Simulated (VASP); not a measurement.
Write the native input for VASP 6.6.1 that does the following.

| Quantity | Value |
| --- | --- |
| Task | single point |
| Functional | LDA |
| Potentials or basis | VASP PAW LDA potentials, release 64 (Te, Mo_sv) |
| Cutoff | 400 eV |
| k mesh | 12 × 12 × 1 |
| Occupations | gaussian, width 0.04 eV |
| Spin | no spin polarisation |
| Dipole correction | yes |
| Further INCAR settings | ALGO = Normal; EDIFF = 1e-06; NBANDS = 20; NELMDL = -8 |

The structure of Te2Mo lies in POSCAR:

```
Te2Mo
1.0
    3.4899109100      0.0000000000      0.0000000000
   -1.7449554550      3.0223515050      0.0000000000
    0.0000000000      0.0000000000     23.0200000000
Te Mo
2 1
Direct
    0.6666666667      0.3333333333      0.3258661437
    0.6666666667      0.3333333333      0.4812749397
    0.3333333333      0.6666666667      0.4033701658
```

These files were run (other wordings do the same):

INCAR

```
SYSTEM = Te2Mo
ALGO = Normal
DIPOL = 0.5 0.5 0.404
EDIFF = 1E-6
ENCUT = 400
GGA = CA
GGA_COMPAT = .FALSE.
IDIPOL = 3
ISIF = 2
ISMEAR = 0
LASPH = .TRUE.
LCHARG = .TRUE.
LDIPOL = .TRUE.
LELF = .TRUE.
LREAL = .FALSE.
LVACPOTAV = .TRUE.
LVHAR = .TRUE.
LWAVE = .FALSE.
NBANDS = 20
NELM = 120
NELMDL = -8
PREC = Accurate
SIGMA = 0.04
```

KPOINTS

```
k-points
0
G
  12 12 1
  0 0 0
```

Potentials or basis: VASP PAW LDA potentials, release 64 (Te, Mo_sv).

Launch:

```bash
$ cat potpaw_LDA.64/Te/POTCAR potpaw_LDA.64/Mo_sv/POTCAR > POTCAR
$ mpirun -np 1 vasp_std > vasp.out
```

Results of the run:

* Largest force: 0.106 eV/Å
* Band gap on the k mesh: 1.18 eV

Caveat: spin-orbit coupling is left out, which moves the levels of the heavy elements.

Wall time 56 s on 1 thread of Intel Xeon 8481C, with other jobs on the host, peak memory 0.25 GiB.
